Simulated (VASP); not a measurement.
# ScTl2PtN3 (P1) in VASP: relaxation of cell and atoms with PBE

Aim: the relaxation of cell and atoms of ScTl2PtN3 with PBE.

Program: VASP 6.6.1. These are calculated values, not measurements. Logs are shortened: lines on timing, memory, paths and dates and some standing lists are left out, and cuts for length are marked.

## (1) The cell of the first run

The typed cell holds 7 atoms: a = 3.293 Å, b = 3.338 Å, c = 12.314 Å, α = 89.39°, β = 89.77°, γ = 119.74°.

## (2) Relaxation of cell and atoms, PBE

Input file INCAR:

```
SYSTEM = ScTl2PtN3
PREC     = Accurate       ! precision mode
ENCUT    = 600            ! plane-wave cutoff, eV
EDIFF    = 1E-6           ! SCF threshold, eV
ISMEAR   = 0              ! smearing method
SIGMA    = 0.2            ! smearing width, eV
LREAL    = .FALSE.        ! projectors in reciprocal space
LASPH    = .TRUE.         ! aspherical terms in the spheres
NELM     = 60             ! most SCF steps
ALGO     = Normal         ! electronic algorithm
ISIF     = 3              ! what is computed and relaxed
LWAVE    = .FALSE.        ! write WAVECAR
LCHARG   = .FALSE.        ! write CHGCAR
GGA      = PE             ! functional
IBRION   = 2              ! ionic algorithm
NSW      = 80             ! ionic steps
EDIFFG   = -0.025         ! ionic threshold
```

Input file KPOINTS:

```
regular mesh
0
G
  6 6 2
  0 0 0
```

Input file POSCAR:

```
ScTl2PtN3
1.0
    3.2929319297     -0.0055334108      0.0068015038
   -1.6512580392      2.9010712664      0.0180756813
    0.0243602069      0.0888193412     12.3138219842
Sc Tl Pt N
1 2 1 3
Direct
   -0.0226030661     -0.0475827575      0.4104188783
    0.3041461768      0.6445693434      0.8610815849
    0.6376741235      0.3106595607      0.1593305999
    0.4480580421      0.7548942570      0.5971930118
    0.3427119736      0.6552350858      0.3096448846
    0.6427412643      0.3196858628      0.5025279561
   -0.0193951809      0.0292053146      0.6598030843
```

Potentials or basis: VASP PAW PBE potentials, release 64 (Sc_sv, Tl_d, Pt, N).

The run is started by

```sh
$ cat potpaw_PBE.64/Sc_sv/POTCAR potpaw_PBE.64/Tl_d/POTCAR potpaw_PBE.64/Pt/POTCAR potpaw_PBE.64/N/POTCAR > POTCAR
$ mpirun -np 1 vasp_std > vasp.out
```

OUTCAR:

```text
SYSTEM = ScTl2PtN3
   PREC = Accurate
   ENCUT = 600
   EDIFF = 1E-6
   ISMEAR = 0
   LREAL = .FALSE.
   LASPH = .TRUE.
   NELM = 60
   ISIF = 3
   GGA = PE
   IBRION = 2
   NSW = 80
   EDIFFG = -0.025

 ion  position               nearest neighbor table
   1  0.977  0.952  0.410-   6 2.14   5 2.21   6 2.23   5 2.27   6 2.32   5 2.37   4 2.75   4 3.02
                             4 3.30   3 3.61   3 3.63   3 3.68
   2  0.304  0.645  0.861-   4 3.27   3 4.12   3 4.13
   3  0.638  0.311  0.159-   5 2.61   5 2.64   5 2.75   1 3.61   1 3.63   1 3.68   2 4.12   2 4.13

   4  0.448  0.755  0.597-   7 1.71   6 2.02   6 2.20   7 2.25   7 2.28   6 2.60   1 2.75   1 3.02
                             2 3.27   1 3.30
   5  0.343  0.655  0.310-   1 2.21   1 2.27   1 2.37   3 2.61   3 2.64   3 2.75
   6  0.643  0.320  0.503-   4 2.02   1 2.14   4 2.20   1 2.23   1 2.32   4 2.60
   7  0.981  0.029  0.660-   4 1.71   4 2.25   4 2.28

  LATTYP: Found a triclinic cell.
 ALAT       =     5.7186942418
 B/A-ratio  =     0.5758208891
 C/A-ratio  =     2.3933427681
 COS(alpha) =     0.0022217673
 COS(beta)  =     0.2232418707
 COS(gamma) =     0.8620494876

  Lattice vectors:

 A1 = (  -4.9346058202,  -2.8900044448,  -0.0316786889)
 A2 = (  -3.2929319297,   0.0055334108,  -0.0068015038)
 A3 = (  -0.0147760582,  -5.8854284632, -12.3567748506)

Analysis of symmetry for initial positions (statically):
=====================================================================
 Subroutine PRICEL returns:
 Original cell was already a primitive cell.

 Routine SETGRP: Setting up the symmetry group for a
 triclinic supercell.

 Subroutine GETGRP returns: Found  1 space group operations
 (whereof  1 operations were pure point group operations)
 out of a pool of  2 trial point group operations.

The static configuration has the point symmetry C_1 .

Analysis of symmetry for dynamics (positions and initial velocities):
=====================================================================
 Subroutine PRICEL returns:
 Original cell was already a primitive cell.

 Routine SETGRP: Setting up the symmetry group for a
 triclinic supercell.

 Subroutine GETGRP returns: Found  1 space group operations
 (whereof  1 operations were pure point group operations)
 out of a pool of  2 trial point group operations.

The dynamic configuration has the point symmetry C_1 .

 Subroutine INISYM returns: Found  1 space group operations
 (whereof  1 operations are pure point group operations),
 and found     1 'primitive' translations

----------------------------------------------------------------------------------------

                                     Primitive cell

  volume of cell :     117.5150

  direct lattice vectors                    reciprocal lattice vectors
     3.292931930 -0.005533411  0.006801504     0.303975318  0.173030950 -0.001849417
    -1.651258039  2.901071266  0.018075681     0.000584960  0.345048720 -0.002489986
     0.024360207  0.088819341 12.313821984    -0.000168759 -0.000602076  0.081214231

  length of vectors
     3.292943603  3.338142348 12.314166401     0.349777249  0.345058200  0.081216638

  position of ions in fractional coordinates (direct lattice)
     0.977396934  0.952417242  0.410418878
     0.304146177  0.644569343  0.861081585
     0.637674123  0.310659561  0.159330600
     0.448058042  0.754894257  0.597193012
     0.342711974  0.655235086  0.309644885
     0.642741264  0.319685863  0.502527956
     0.980604819  0.029205315  0.659803084

  ion indices of the primitive-cell ions
   primitive index   ion index
                 1           1
                 2           2
                 3           3
                 4           4
                 5           5
                 6           6
                 7           7

----------------------------------------------------------------------------------------

 KPOINTS: regular mesh

Automatic generation of k-mesh.
 Grid dimensions read from file:
 generate k-points for:    6    6    2

 Generating k-lattice:

  Cartesian coordinates                     Fractional coordinates (reciprocal lattice)
     0.050662553  0.028838492 -0.000308236     0.166666667  0.000000000  0.000000000
     0.000097493  0.057508120 -0.000414998    -0.000000000  0.166666667  0.000000000
    -0.000084379 -0.000301038  0.040607116    -0.000000000  0.000000000  0.500000000

  Length of vectors
     0.058296208  0.057509700  0.040608319

  Shift w.r.t. Gamma in fractional coordinates (k-lattice)
     0.000000000  0.000000000  0.000000000

 Subroutine IBZKPT returns following result:
 ===========================================

 Found     40 irreducible k-points:

 Following reciprocal coordinates:
            Coordinates               Weight
  0.000000  0.000000  0.000000      1.000000
  0.166667 -0.000000  0.000000      2.000000
  0.333333 -0.000000 -0.000000      2.000000
  0.500000 -0.000000  0.000000      1.000000
 -0.000000  0.166667  0.000000      2.000000
  0.166667  0.166667  0.000000      2.000000
[... 16 lines left out ...]
  0.333333 -0.000000  0.500000      2.000000
  0.500000  0.000000  0.500000      1.000000
 [... further k-points ...]
   k-points           NKPTS =     40   k-points in BZ     NKDIM =     40   number of bands    NBANDS=     37
   number of dos      NEDOS =    301   number of ions     NIONS =      7
   total plane-waves  NPLWV =  76832
   dimension x,y,z NGX =    28 NGY =   28 NGZ =   98
   dimension x,y,z NGXF=    56 NGYF=   56 NGZF=  196
   ions per type =               1   2   1   3
   NGX,Y,Z   is equivalent  to a cutoff of  14.14, 13.94, 13.23 a.u.
   NGXF,Y,Z  is equivalent  to a cutoff of  28.27, 27.89, 26.46 a.u.
 SYSTEM =  ScTl2PtN3
   PREC   = accura    normal or accurate (medium, high low for compatibility)
   ISTART =      0    job   : 0-new  1-cont  2-samecut
   ICHARG =      2    charge: 1-file 2-atom 10-const
   ISPIN  =      1    spin polarized calculation?
   LNONCOLLINEAR =      F non collinear calculations
   LSORBIT =      F    spin-orbit coupling
   LASPH  =      T    aspherical Exc in radial PAW
   ENCUT  =  600.0 eV  44.10 Ry    6.64 a.u.   6.58  6.67 24.59*2*pi/ulx,y,z
   NELM   =     60;   NELMIN=  2; NELMDL= -5     # of ELM steps
   EDIFF  = 0.1E-05   stopping-criterion for ELM
   LREAL  =      F    real-space projection
   EDIFFG = -.3E-01   stopping-criterion for IOM
   NSW    =     80    number of steps for IOM
   IBRION =      2    ionic relax: 0-MD 1-quasi-New 2-CG
   NFREE  =      1    steps in history (QN), initial steepest desc. (CG)
   ISIF   =      3    stress and relaxation
   ISYM   =      2    0-nonsym 1-usesym 2-fastsym
   POTIM  = 0.5000    time-step for ionic-motion
   TEBEG  =    0.0;   TEEND  =   0.0 temperature during run
   PSTRESS=    0.0 pullay stress
   NELECT =      62.0000    total number of electrons
   NUPDOWN=      -1.0000    fix difference up-down
   EMIN   =  10.00;   EMAX   =-10.00  energy-range for DOS
   EFERMI =   0.00;   METHOD = LEGACY
   ISMEAR =     0;   SIGMA  =   0.20  broadening in eV -4-tet -1-fermi 0-gaus
   EFERMI_NEDOS =   21; number of points for ismear=-14 and -15
   IALGO  =     38    algorithm
   IMIX   =      4    mixing-type and parameters
     AMIX     =   0.40;   BMIX     =  1.00
     AMIX_MAG =   1.60;   BMIX_MAG =  1.00
  volume/ion in A,a.u.               =      16.79       113.29
  Fermi-wavevector in a.u.,A,eV,Ry     =   1.322841  2.499807 23.808941  1.749908
  Thomas-Fermi vector in A             =   2.452492
   LORBIT       =      0    0 simple, 1 ext, 2 COOP (PROOUT), +10 PAW based schemes
   GGA     = PE    functional components
   LHFCALC =     F    Hartree Fock is set to
   AEXX    =    0.0000 exact exchange contribution
   IVDW    =     0    specifies the selected vdW correction
   LEPSILON=     F    determine dielectric tensor
   LRPA    =     F    only Hartree local field effects (RPA)
 conjugate gradient relaxation of ions
 non-spin polarized calculation
 Gauss-broadening in eV      SIGMA  =   0.20
  energy-cutoff  :      600.00
  volume of cell :      117.52
 maximum number of plane-waves:      3960
 NGX is ok and might be reduce to    28

--------------------------------------- Ionic step        1  -------------------------------------------

 number of electron      61.9999999 magnetization

 Free energy of the ion-electron system (eV)
  ---------------------------------------------------
  ext. energy  EPLUGINS =         0.00000000
  ---------------------------------------------------
  free energy    TOTEN  =       -39.75981426 eV

  energy without entropy =      -39.70388939  energy(sigma->0) =      -39.73185183

------------------------ aborting loop because EDIFF is reached ----------------------------------------

  FORCE on cell =-STRESS in cart. coord.  units (eV):
  Direction    XX          YY          ZZ          XY          YZ          ZX
  --------------------------------------------------------------------------------------
  -------------------------------------------------------------------------------------
  Total        9.1582940      4.3089138      2.4139002      4.3328741      0.8125292      4.6313283
  in kB      124.8624166     58.7469002     32.9106509     59.0735706     11.0778661     63.1426377
  external PRESSURE =      72.1733226 kB  Pullay stress =       0.0000000 kB
[... 104 lines left out ...]
  FREE ENERGIE OF THE ION-ELECTRON SYSTEM (eV)
  ---------------------------------------------------
  free  energy   TOTEN  =       -41.4478989364 eV

  energy  without entropy=      -41.4108232491  energy(sigma->0) =      -41.42936109

[... ionic steps 4 to 62 ...]

--------------------------------------- Ionic step       63  -------------------------------------------

 number of electron      61.9999996 magnetization

------------------------ aborting loop because EDIFF is reached ----------------------------------------

  FORCE on cell =-STRESS in cart. coord.  units (eV):
  Direction    XX          YY          ZZ          XY          YZ          ZX
  --------------------------------------------------------------------------------------
  -------------------------------------------------------------------------------------
  Total       -0.0528101     -0.0797423     -0.0138519     -0.0126562      0.0229573     -0.0035115
  in kB       -0.7294560     -1.1014668     -0.1913339     -0.1748185      0.3171051     -0.0485033
  external PRESSURE =      -0.6740856 kB  Pullay stress =       0.0000000 kB
[... 67 lines left out ...]
  energy  without entropy=      -42.1956970359  energy(sigma->0) =      -42.20891197

--------------------------------------- Ionic step       65  -------------------------------------------

 number of electron      61.9999996 magnetization

 Free energy of the ion-electron system (eV)
  ---------------------------------------------------
  ext. energy  EPLUGINS =         0.00000000
  ---------------------------------------------------
  free energy    TOTEN  =       -42.22228438 eV

  energy without entropy =      -42.19592562  energy(sigma->0) =      -42.20910500

 E-fermi :   6.0564     XC(G=0): -10.8020

 val. band max:        5.9828470920   @ k =   0.1667  -0.0000   0.0000
 cond. band min:       6.0707422037   @ k =  -0.1667   0.1667   0.5000
 fundamental gap:      0.0878951116
 Fermi energy:         6.0563693571

 k-point     1 :       0.0000    0.0000    0.0000
  band No.  band energies     occupation
      1     -42.3267      2.00000
      2     -21.1267      2.00000
      3     -20.7865      2.00000
      4     -20.7855      2.00000
      5      -9.9020      2.00000
      6      -7.6397      2.00000
[... 949 lines left out ...]
     36       9.0950      0.00000
     37      10.6167      0.00000

 [... further k-points ...]

------------------------ aborting loop because EDIFF is reached ----------------------------------------

  FORCE on cell =-STRESS in cart. coord.  units (eV):
  Direction    XX          YY          ZZ          XY          YZ          ZX
  --------------------------------------------------------------------------------------
  -------------------------------------------------------------------------------------
  Total       -0.0245855     -0.0379012     -0.0229987      0.0246703      0.0089289     -0.0001305
  in kB       -0.3395607     -0.5234690     -0.3176438      0.3407311      0.1233207     -0.0018024
  external PRESSURE =      -0.3935578 kB  Pullay stress =       0.0000000 kB
[... 22 lines left out ...]
  FREE ENERGIE OF THE ION-ELECTRON SYSTEM (eV)
  ---------------------------------------------------
  free  energy   TOTEN  =       -42.2222843796 eV

  energy  without entropy=      -42.1959256220  energy(sigma->0) =      -42.20910500

 reached required accuracy - stopping structural energy minimisation
```

It took 70 min on 1 thread of Intel Xeon 6975P-C (Granite Rapids), shared host; peak memory 0.46 GiB.

Results:

```
Free energy                           : -42.2223 eV
Relaxed volume                        : 16.57 Å³/atom
Relaxed cell                          : a = 3.292 Å, b = 3.294 Å, c = 12.406 Å, α = 93.09°, β = 91.75°, γ = 120.06°
Space group after relaxing (to 0.1 Å) : P1 (No. 1)
Energy gained by relaxing             : 351.8 meV/atom
Ionic steps                           : 65
Pressure after relaxing               : 0.0 GPa
Largest force after relaxing          : 0.025 eV/Å
Band gap on the k mesh                : zero (bands 31 and 32 overlap by 0.79 eV)
```

Forces in eV/Å, atoms in the order of the input:
```
Sc  -0.007  0.001  0.005
Tl   0.017 -0.003 -0.018
Tl  -0.002 -0.003  0.005
Pt  -0.012  0.009  0.000
N   -0.007  0.004 -0.003
N    0.005  0.002  0.010
N    0.006 -0.010  0.000
```

Step by step:
| step | energy change (eV) | largest force (eV/Å) | pressure (GPa) | volume (Å³) |
| --- | --- | --- | --- | --- |
| 1 | 0.0000 | 9.4938 | 7.22 | 117.52 |
| 3 | -1.6881 | 1.8994 | -7.10 | 123.41 |
| 5 | -2.1433 | 1.4628 | 2.24 | 112.82 |
| 7 | -2.3062 | 0.5124 | 0.58 | 113.48 |
| 9 | -2.3613 | 0.2647 | -0.79 | 114.33 |
| 11 | -2.3796 | 0.2534 | 0.43 | 113.00 |
| 13 | -2.3894 | 0.1271 | 0.18 | 113.07 |
| 15 | -2.3952 | 0.0803 | -0.13 | 113.18 |
| 17 | -2.3961 | 0.0619 | 0.11 | 112.93 |
| 19 | -2.3967 | 0.0569 | -0.11 | 113.07 |
| 21 | -2.3973 | 0.0548 | -0.15 | 113.06 |
| 23 | -2.3980 | 0.1901 | 0.12 | 112.58 |
| 25 | -2.3992 | 0.1052 | 0.02 | 112.71 |
| 27 | -2.4007 | 0.1350 | 0.19 | 112.20 |
| 29 | -2.4020 | 0.0583 | -0.10 | 112.44 |
| 31 | -2.4033 | 0.0705 | 0.00 | 112.21 |
| 33 | -2.4047 | 0.0879 | 0.30 | 111.81 |
| 35 | -2.4096 | 0.1562 | 0.18 | 111.60 |
| 37 | -2.4102 | 0.1832 | 0.16 | 111.52 |
| 39 | -2.4154 | 0.1330 | -0.08 | 111.61 |
| 41 | -2.4215 | 0.1249 | 0.07 | 111.41 |
| 43 | -2.4266 | 0.1389 | 0.14 | 111.48 |
| 45 | -2.4332 | 0.1531 | -0.06 | 111.94 |
| 47 | -2.4433 | 0.1350 | -0.17 | 112.68 |
| 49 | -2.4477 | 0.1307 | 0.02 | 113.06 |
| 51 | -2.4526 | 0.0898 | 0.17 | 113.59 |
| 53 | -2.4568 | 0.0976 | -0.09 | 114.60 |
| 55 | -2.4594 | 0.0693 | 0.06 | 115.11 |
| 57 | -2.4603 | 0.0599 | -0.07 | 115.46 |
| 59 | -2.4610 | 0.0579 | -0.11 | 115.62 |
| 61 | -2.4620 | 0.0320 | 0.06 | 115.75 |
| 63 | -2.4623 | 0.0285 | -0.07 | 115.99 |
| 65 | -2.4625 | 0.0247 | -0.04 | 116.00 |

Final structure:
```yaml
crystal:
  lattice:
    - [3.29178, -0.00468, -0.05374]
    - [-1.64746, 2.85051, -0.09141]
    - [-0.17775, -0.47757, 12.39578]
  atoms:
    - { symbol: Sc, position: [0.02287, 0.04449, 0.39426] }
    - { symbol: Tl, position: [0.12240, 0.30332, 0.85435] }
    - { symbol: Tl, position: [0.62304, 0.30005, 0.16604] }
    - { symbol: Pt, position: [0.41223, 0.77920, 0.59391] }
    - { symbol: N, position: [0.33175, 0.68272, 0.31222] }
    - { symbol: N, position: [0.72112, 0.41848, 0.51134] }
    - { symbol: N, position: [0.09992, 0.13842, 0.66788] }
```

Caveat: the k points lie up to 0.37 Å⁻¹ apart in the final cell, too coarse for converged energies and pressures of a metal; spin-orbit coupling is left out, which moves the levels of the heavy elements.

The gap in the log of VASP goes by the Fermi energy; the results here count the filled bands.